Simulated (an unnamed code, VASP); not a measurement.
# One calculation of Ir, two programs

```
Ir
1.0
     0.00000    1.92255    1.92255
     1.92255    0.00000    1.92255
     1.92255    1.92255    0.00000
Ir
1
Direct
  0.00000 0.00000 0.00000
```

Alike in both runs: functional r2SCAN; k mesh 24 × 24 × 24; occupations fermi-dirac, width 0.1 eV; no spin polarisation.

The unnamed code relaxed the structure, and its values are those at the end. VASP's run is a single point on that final structure, the one shown.

```csv
,VASP,unnamed code
version,VASP 6.6.1,unnamed code
potentials or method,"VASP PAW PBE potentials, release 64 (Ir_sv_GW)","PAW with the unnamed code's default frozen-core files, scalar-relativistic"
plane-wave cutoff (eV),620,500
valence electrons in the cell,17,17
```

```csv
,VASP,unnamed code,unnamed code less VASP
pressure (GPa),-0.9,0.0,+0.93
```

VASP's potentials were made for PBE, not for r2SCAN. The functional is the same, so the differences come from potentials, cutoffs and numerics.

Neither program's run includes spin-orbit coupling.

Cost of the runs:

|  | unnamed code | VASP |
| --- | --- | --- |
| wall time | 45 s | not given |
| run on | 1 thread | 1 core |
| processor | Arm Neoverse V2 | AMD EPYC 7R13 (Zen 3) |
| launch command | `dft run input.yaml --threads 1 --pin off --max-ram 3072MiB --backend cpu --events-out ev --progress --plain --runs-dir out` | `mpirun -np 1 vasp_std > vasp.out` |

Each time is that of a single run on a host shared with other jobs, which can slow it. The unnamed code's time covers its whole relaxation, of 5 steps. The unnamed code was a development build. These times show the scale of the cost.
